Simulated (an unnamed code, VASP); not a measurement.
**Fe: VASP beside the unnamed code**

Contents of POSCAR:

```
Fe
1.0
    0.0000000000      2.0518786712      2.0765694746
    1.5834339153      0.0000000000      2.0765694746
    1.5834339153      2.0518786712      0.0000000000
Fe
1
Direct
    0.0000000000      0.0000000000      0.0000000000
```

The input INCAR.step1:

```
SYSTEM = Fe
PREC = Accurate
ENCUT = 520
ISMEAR = -1
SIGMA = 0.1
LREAL = .False.
LASPH = .True.
NELM = 150
ISPIN = 2
MAGMOM = 3
LMAXMIX = 4
NBANDS = 14
GGA = PE
ALGO = Normal
EDIFF = 1E-4
LWAVE = .True.
LCHARG = .False.
```

The input INCAR.step2:

```
SYSTEM = Fe
PREC = Accurate
ENCUT = 520
EDIFF = 1E-6
ISMEAR = -1
SIGMA = 0.1
LREAL = .False.
LASPH = .True.
NELM = 150
ALGO = Normal
ISIF = 2
LWAVE = .False.
LCHARG = .True.
ISPIN = 2
MAGMOM = 3
LORBIT = 11
LMAXMIX = 4
METAGGA = R2SCAN
LMIXTAU = .True.
LELF = .True.
LVHAR = .True.
NBANDS = 14
ISTART = 1
```

The input KPOINTS:

```
Automatic mesh
0
Gamma
  14 14 14
  0 0 0
```

Input for the unnamed code:

```yaml
crystal:
  lattice:
    - [0.0, 2.0518786712, 2.0765694746]
    - [1.5834339153, 0.0, 2.0765694746]
    - [1.5834339153, 2.0518786712, 0.0]
  atoms:
    - { symbol: Fe, position: [0.0, 0.0, 0.0], spin: 3.0 }
magnetization:
  spin_polarized: true
kpoints:
  mp_grid: { grid: [14, 14, 14] }
scf:
  occupations: { method: fermi_dirac, width: 0.1 }
  lower_state_search: "off"
hamiltonian:
  xc: r2scan
  pseudopotentials: { kind: paw }
output:
  forces: true
  stress: true
  eigenvalues: true
  populations: true
  write_density: true
  write_potential: true
  elf: true
  volumetric_format: npy
```

Change from the starting cell: volume scaled by 1.18, PAW files.

Alike in both runs: task single point; functional r2SCAN; k mesh 14 × 14 × 14; occupations fermi-dirac, width 0.1 eV; collinear spin.

|  | VASP | unnamed code |
| --- | --- | --- |
| version | VASP 6.6.1 | unnamed code |
| potentials or method | VASP PAW PBE potentials, release 64 (Fe) | PAW with the unnamed code's default frozen-core files, scalar-relativistic |
| plane-wave cutoff (eV) | 520 | 500 |
| valence electrons in the cell | 8 | 16 |

The unnamed code gave:

- pressure (GPa): -16.7
- traceless stress, the component that is largest in VASP (GPa): -1.81
- net moment per atom (μB): 2.82
- size of the moment on the site where the two differ most (μB): 2.99

Estimate VASP's values.

pressure (GPa): -17.0; traceless stress, the component that is largest in VASP (GPa): -1.69; net moment per atom (μB): 2.81; size of the moment on the site where the two differ most (μB): 2.92.

VASP's potentials were made for PBE, not for r2SCAN. Site moments also hang on the region over which each program counts them. VASP's potentials hold 8 valence electrons a cell and the unnamed code's 16, so a difference there can come from the potentials and not from the codes. The unnamed code's warnings: stability check not made.

Cost of the runs:

- unnamed code: 38 s of wall time on 1 thread of an Arm Neoverse V1, started by `dft run input.yaml --threads 1 --pin off --max-ram 3072MiB --backend cpu --events-out ev --progress --plain --runs-dir out`.

Each time is that of a single run on a shared host, so it is rough. A run may also have computed things that aren't shown. The unnamed code was a development build. These times show the scale of the cost.
